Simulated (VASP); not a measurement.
Crystal: LaRh3C.

```
La Rh C
1.0
     4.26694    0.00000    0.00000
     0.00000    4.26694    0.00000
     0.00000    0.00000    4.26694
La Rh C
1 3 1
Direct
  0.50000 0.50000 0.50000
  0.50000 0.00000 0.00000
  0.00000 0.50000 0.00000
  0.00000 0.00000 0.50000
  0.00000 0.00000 0.00000
```

- Program: VASP 6.6.1
- Task: relaxation of volume and atoms at fixed shape
- Functional: PBEsol
- Potentials or basis: VASP PAW PBE potentials, release 64 (La, Rh_pv, C)
- Cutoff: 600 eV
- k mesh: 5 × 5 × 5
- Occupations: methfessel-paxton, width 0.1 eV
- Spin: no spin polarisation

At the start: pressure -9.1 GPa; volume 15.54 Å³/atom.

Problem. Where does the relaxation end?

Solution. Over 4 steps the energy falls by 22.7 meV/atom and the volume is 14.78 Å³/atom (-4.9 %); space group Pm-3m (No. 221, to 0.1 Å) before and after.

The path:
```
step  energy change (eV)  largest force (eV/Å)  pressure (GPa)  volume (Å³)
   1              0.0000                0.0000           -9.12        77.69
   2              0.2162                0.0000           19.93        68.16
   3             -0.1136                0.0000           -0.23        73.97
   4             -0.1136                0.0000           -0.03        73.89
```

Final structure:
```
La Rh C
1.0
     4.19631    0.00000    0.00000
     0.00000    4.19631    0.00000
     0.00000    0.00000    4.19631
La Rh C
1 3 1
Cartesian
  2.0982 2.0982 2.0982
  2.0982 0.0000 0.0000
  0.0000 2.0982 0.0000
  0.0000 0.0000 2.0982
  0.0000 0.0000 0.0000
```

Caveat: the PAW data sets were made with another functional, which shifts forces and pressure a little.

Cost: the PBEsol cell relaxation behind this (5 atoms in its input) needed 4.2 min (wall time) on one MPI rank of Intel Xeon 8481C. Launch command: `mpirun -np 1 vasp_std > vasp.out`. The host was shared with other jobs.
